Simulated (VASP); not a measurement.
Input of a VASP 6.6.1 run:

Contents of POSCAR:

```
BN
1.0
    0.0000000000      1.8050000000      1.8050000000
    1.8050000000      0.0000000000      1.8050000000
    1.8050000000      1.8050000000      0.0000000000
B N
1 1
Direct
    0.0000000000      0.0000000000      0.0000000000
    0.2500000000      0.2500000000      0.2500000000
```

INCAR.step1

```
SYSTEM = BN
PREC = Accurate
ENCUT = 660
ISMEAR = 0
SIGMA = 0.1
LREAL = .FALSE.
LASPH = .TRUE.
NELM = 120
NBANDS = 11
GGA = PE
ALGO = Normal
EDIFF = 1E-5
LWAVE = .TRUE.
LCHARG = .FALSE.
GGA_COMPAT = .FALSE.
```

Contents of INCAR.step2:

```
SYSTEM = BN
PREC = Accurate
ENCUT = 660
EDIFF = 1E-6
ISMEAR = 0
SIGMA = 0.1
LREAL = .FALSE.
LASPH = .TRUE.
NELM = 120
ALGO = Normal
ISIF = 2
LWAVE = .FALSE.
LCHARG = .FALSE.
METAGGA = R2SCAN
LMIXTAU = .TRUE.
LUSE_VDW = .TRUE.
IVDW_NL = 2
BPARAM = 11.95
CPARAM = 0.0093
NBANDS = 11
ISTART = 1
GGA_COMPAT = .FALSE.
```

KPOINTS

```
regular mesh
0
G
  8 8 8
  0 0 0
```

Potentials or basis: VASP PAW PBE potentials, release 64 (B, N).

Launch:

```console
$ cat potpaw_PBE.64/B/POTCAR potpaw_PBE.64/N/POTCAR > POTCAR
$ cp INCAR.step1 INCAR
$ mpirun -np 1 vasp_std > vasp.out
$ cp INCAR.step2 INCAR
$ mpirun -np 1 vasp_std > vasp.out
```

Task: Estimate the band gap on the k mesh.

Result: 4.94 eV (least direct gap 9.54 eV).

Task: Estimate the pressure.

Result: 0.2 GPa.

Caveat: the PAW data sets were made with another functional, which shifts forces and pressure a little. A k mesh can miss the band edges.

Time and hardware: the VASP run behind this (2 atoms in its input) took 41 s (wall time) on one MPI rank of Intel Xeon (Emerald Rapids). The host was shared, so the time is rough.
